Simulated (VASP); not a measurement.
**RaBr2: single point with PBE**

Crystal: RaBr2.

```
Ra Br
1.0
     8.61603    0.00000    0.00000
     0.00000    5.22967    0.00000
     0.00000    0.00000   10.36471
Ra Br
4 8
Direct
  0.74447 0.25000 0.60804
  0.24447 0.25000 0.89196
  0.25553 0.75000 0.39196
  0.75553 0.75000 0.10804
  0.64079 0.25000 0.92358
  0.14079 0.25000 0.57642
  0.35921 0.75000 0.07642
  0.85921 0.75000 0.42358
  0.51794 0.25000 0.33655
  0.01794 0.25000 0.16345
  0.48206 0.75000 0.66345
  0.98206 0.75000 0.83655
```

```yaml
Program: VASP 6.6.1
Task: single point
Functional: PBE
Potentials_or_basis: VASP PAW PBE potentials, release 64 (Ra_sv, Br)
Cutoff: 520 eV
k_mesh: 4 × 4 × 2
Occupations: gaussian, width 0.05 eV
Spin: no spin polarisation
Dipole_correction: no
Further_INCAR_settings: ALGO = Normal; EDIFF = 1e-06; NBANDS = 60
```

The pressure is -0.4 GPa, the largest force is 0.004 eV/Å and the band gap on the k mesh is 4.04 eV.

Forces on the atoms (eV/Å):
```
Ra   0.002  0.000  0.004
Ra   0.002  0.000 -0.004
Ra  -0.002  0.000 -0.004
Ra  -0.002  0.000  0.004
Br   0.003  0.000 -0.003
Br   0.003  0.000  0.003
Br  -0.003  0.000  0.003
Br  -0.003  0.000 -0.003
Br   0.003  0.000  0.000
Br   0.003  0.000  0.000
Br  -0.003  0.000  0.000
Br  -0.003  0.000  0.000
```

Levels at points of the mesh, in eV from the valence-band top:
| k point | band 45 | band 46 | band 47 | band 48 | band 49 | band 50 | band 51 | band 52 |
| --- | --- | --- | --- | --- | --- | --- | --- | --- |
| (0.00, 0.00, 0.00) | -0.24 | -0.05 | -0.02 | 0.00 | 4.04 | 4.73 | 5.16 | 5.22 |
| (0.50, 0.00, 0.00) | -0.27 | -0.27 | -0.10 | -0.10 | 5.17 | 5.17 | 5.43 | 5.43 |
| (0.00, 0.50, 0.00) | -0.29 | -0.29 | -0.15 | -0.15 | 5.36 | 5.36 | 5.85 | 5.85 |
| (0.50, 0.50, 0.00) | -0.22 | -0.22 | -0.22 | -0.22 | 5.75 | 5.75 | 5.75 | 5.75 |
| (0.00, 0.00, 0.50) | -0.19 | -0.19 | -0.10 | -0.10 | 4.95 | 4.95 | 5.17 | 5.17 |
| (0.50, 0.00, 0.50) | -0.23 | -0.23 | -0.17 | -0.17 | 5.42 | 5.42 | 5.52 | 5.52 |
| (0.00, 0.50, 0.50) | -0.24 | -0.24 | -0.21 | -0.21 | 5.54 | 5.54 | 5.74 | 5.74 |
| (0.50, 0.50, 0.50) | -0.19 | -0.19 | -0.19 | -0.19 | 5.81 | 5.81 | 5.81 | 5.81 |

Wall time 20 min on 1 thread of Intel(R) Xeon(R) Platinum 8259CL CPU @ 2.50GHz (Skylake/Cascade Lake), with other jobs on the host, peak memory 0.7 GiB.

Caveat: spin-orbit coupling is left out, which moves the levels of the heavy elements. A k mesh can miss the band edges.
